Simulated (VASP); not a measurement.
Here is a VASP 6.6.1 calculation.

File INCAR:

```
SYSTEM = MoSe
ALGO = Normal ; EDIFF = 1E-6
ENCUT = 500 ; GGA = PS
GGA_COMPAT = .FALSE. ; ISIF = 2
ISMEAR = 0 ; LASPH = .TRUE.
LCHARG = .FALSE. ; LREAL = .FALSE.
LWAVE = .FALSE. ; NBANDS = 17
NELM = 120 ; PREC = Accurate
SIGMA = 0.1
```

File KPOINTS:

```
k-points
0
G
  14 14 14
  0 0 0
```

POSCAR

```
MoSe
1.0
    3.2268572713      0.0000000000      0.0000000000
    0.0000000000      3.2268572713      0.0000000000
    0.0000000000      0.0000000000      3.2268572713
Mo Se
1 1
Direct
    0.0000000000      0.0000000000      0.0000000000
    0.5000000000      0.5000000000      0.5000000000
```

Potentials or basis: VASP PAW PBE potentials, release 64 (Mo_sv, Se).

The run is started by

```sh
$ cat potpaw_PBE.64/Mo_sv/POTCAR potpaw_PBE.64/Se/POTCAR > POTCAR
$ mpirun -np 1 vasp_std > vasp.out
```

Problem. Predict the pressure.

Solution. -17.4 GPa.

Problem. Estimate the band gap on the k mesh.

Solution. Zero (bands 10 and 11 overlap by 2.81 eV).

Caveat: the cell stands under tension; the PAW data sets were made with another functional, which shifts forces and pressure a little.

The PBEsol single point behind this (2 atoms in its input) took 44 s on one MPI rank of Intel Xeon (Emerald Rapids). The host was shared with other jobs.
